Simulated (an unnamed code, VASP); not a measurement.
One calculation of MoN2, two programs

```
CELL_PARAMETERS angstrom
4.76889 0.00000 0.00000
0.00000 3.80440 0.00000
0.00000 0.00000 2.72843
ATOMIC_POSITIONS crystal
Mo 0.50000 0.50000 0.00000
Mo 0.00000 0.00000 0.00000
N 0.88730 0.38730 0.50000
N 0.11270 0.61270 0.50000
N 0.38730 0.11270 0.50000
N 0.61270 0.88730 0.50000
```

Change from the starting cell: strain +0.1125 x Voigt [1, -1, 0, 0, 0, 0], atoms carried along.

Alike in both runs: task single point; functional PBEsol; k mesh 12 × 12 × 18; occupations gaussian, width 0.15 eV; no spin polarisation.

|  | VASP | unnamed code |
| --- | --- | --- |
| version | VASP 6.6.1 | unnamed code |
| potentials or method | VASP PAW PBE potentials, release 64 (Mo_sv, N) | scalar-relativistic, plane waves, PAW |
| plane-wave cutoff (eV) | 520 | 420 |
| valence electrons in the cell | 48 | 48 |

```csv
,VASP,unnamed code,unnamed code less VASP
gap on the k mesh at the Fermi level (eV),none,none,-
pressure (GPa),18.7,17.9,-0.81
"traceless stress, the component that is largest in VASP (GPa)",-60.36,-60.36,0.000
rms of the force components (eV/Å),0.439,0.481,+0.0413
```

VASP's potentials were made for PBE, not for PBEsol. Atom by atom the forces differ by 0.061 eV/Å (rms over components). A gap of «none» marks a metal or a gap that the smearing closes. With one functional, cell and mesh, what is left measures potentials, basis and numerics.

Time and hardware:

|  | VASP | unnamed code |
| --- | --- | --- |
| wall time | not given | 36 s |
| run on | 1 core | 1 thread |
| processor | virtual AMD Turin | Arm Neoverse V1 |
| launch command | `mpirun -np 1 vasp_std > vasp.out` | `dft run input.yaml --threads 1 --pin off --max-ram 2560MiB --backend cpu --events-out ev --progress --plain --runs-dir out` |

Each time is that of a single run on a host shared with other jobs, which can slow it. A time includes anything else that the run computed. The unnamed code was a development build.
